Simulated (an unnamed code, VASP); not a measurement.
# SiC2 in VASP and in the unnamed code

```
Si C
1.0
     2.54916    0.00003   -0.00011
    -0.00010    4.39869    0.00003
    -0.00042    0.00010    9.01431
Si C
4 8
Direct
  0.00001 0.33208 0.75001
  0.49999 0.83211 0.74999
  0.50008 0.16787 0.25000
  0.99996 0.66790 0.25000
  0.99998 0.33308 0.97654
  0.49998 0.83307 0.97654
  0.99998 0.33308 0.52345
  0.50000 0.83309 0.52345
  0.49999 0.16693 0.47655
  0.00000 0.66694 0.47655
  0.49999 0.16693 0.02346
  0.00002 0.66693 0.02346
```

Change from the starting cell: cell x2, atoms moved at random (sigma 0.05 Å) and cell strained at random (1.5 %), then relaxed without symmetry.

Alike in both runs: functional PBE; k mesh 8 × 6 × 4; occupations gaussian, width 0.2 eV; no spin polarisation.

The unnamed code relaxed the structure, and its values are those at the end. VASP's run is a single point on that final structure, the one shown.

```csv
,VASP,unnamed code
version,VASP 6.6.1,unnamed code
potentials or method,"VASP PAW PBE potentials, release 64 (Si, C)","scalar-relativistic, plane waves, PAW"
plane-wave cutoff (eV),520,420
valence electrons in the cell,48,48
```

VASP gave:

```
gap on the k mesh at the Fermi level (eV) : none
pressure (GPa)                            : 0.3
rms of the force components (eV/Å)        : 0.007
```

What did the unnamed code give for the same quantities?

gap on the k mesh at the Fermi level (eV): none; pressure (GPa): 0.0; rms of the force components (eV/Å): 0.002.

A gap of «none» marks a metal or a gap that the smearing closes.

Run times:

- unnamed code: 144 s of wall time on 1 thread of an Intel Xeon 6975P-C (Granite Rapids), started by `dft run input.yaml --threads 1 --pin off --max-ram 2560MiB --backend cpu --events-out ev --progress --plain --runs-dir out`.

Each run was timed once on a shared host, so it is rough. The unnamed code's time covers its whole relaxation, of 9 steps. The unnamed code was a development build. These times show the scale of the cost.
